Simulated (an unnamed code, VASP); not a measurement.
# NbH2 in VASP and in the unnamed code

POSCAR

```
NbH2
1.0
    0.0000000000      2.2815000000      2.2815000000
    2.2815000000      0.0000000000      2.2815000000
    2.2815000000      2.2815000000      0.0000000000
Nb H
1 2
Direct
    0.0375000000     -0.0125000000     -0.0125000000
    0.2125000000      0.2625000000      0.2625000000
    0.7500000000      0.7500000000      0.7500000000
```

File INCAR.step1:

```
PREC = Accurate
ENCUT = 440
ISMEAR = -1
SIGMA = 0.05
LREAL = False
LASPH = True
NELM = 120
NBANDS = 14
GGA = PE
ALGO = Normal
EDIFF = 1E-5
LWAVE = True
LCHARG = False
GGA_COMPAT = False
```

File INCAR.step2:

```
PREC = Accurate
ENCUT = 440
EDIFF = 1E-8
ISMEAR = -1
SIGMA = 0.05
LREAL = False
LASPH = True
NELM = 120
ALGO = Normal
ISIF = 2
LWAVE = False
LCHARG = False
METAGGA = R2SCAN
LMIXTAU = True
LEFG = True
NBANDS = 14
ISTART = 1
GGA_COMPAT = False
```

Contents of KPOINTS:

```
Automatic mesh
0
Gamma
  11 11 11
```

Input for the unnamed code:

```yaml
crystal:
  lattice:
    - [0.0, 2.2815, 2.2815]
    - [2.2815, 0.0, 2.2815]
    - [2.2815, 2.2815, 0.0]
  atoms:
    - { symbol: Nb, position: [0.0375, -0.0125, -0.0125] }
    - { symbol: H, position: [0.2125, 0.2625, 0.2625] }
    - { symbol: H, position: [0.75, 0.75, 0.75] }
kpoints:
  mp_grid: { grid: [11, 11, 11] }
scf:
  occupations: { method: fermi_dirac, width: 0.05 }
  eigensolver: { kind: davidson }
hamiltonian:
  xc: r2scan
  pseudopotentials: { kind: paw }
output:
  forces: true
  stress: true
  eigenvalues: true
  efg: { contact_densities: true }
  populations: true
```

Alike in both runs: task electric field gradients; functional r2SCAN; k mesh 11 × 11 × 11; occupations fermi-dirac, width 0.05 eV; no spin polarisation.

|  | VASP | unnamed code |
| --- | --- | --- |
| version | VASP 6.6.1 | unnamed code |
| potentials or method | VASP PAW PBE potentials, release 64 (Nb_sv, H) | PAW with the unnamed code's default frozen-core files, scalar-relativistic |
| plane-wave cutoff (eV) | 440 | 500 |
| valence electrons in the cell | 15 | 15 |

|  | VASP | unnamed code | unnamed code less VASP |
| --- | --- | --- | --- |
| gap on the k mesh at the Fermi level (eV) | none | none | - |
| pressure (GPa) | -1.3 | -0.5 | +0.73 |
| traceless stress, the component that is largest in VASP (GPa) | 0.47 | 0.46 | -0.009 |
| rms of the force components (eV/Å) | 0.423 | 0.423 | -0.0001 |

VASP's potentials were made for PBE, not for r2SCAN. Atom by atom the forces differ by 0.001 eV/Å (rms over components). A gap of «none» marks a metal or a gap that the smearing closes.

Time and hardware:

- unnamed code: 6.2 s of wall time on 1 thread of an Intel Xeon 6975P-C (Granite Rapids), started by `dft run input.yaml --threads 1 --pin off --max-ram 3072MiB --backend cpu --events-out ev --progress --plain --runs-dir out`.

Each time is that of a single run on a shared host, so it is rough. A time includes anything else that the run computed. The unnamed code was a development build. These times show the scale of the cost.
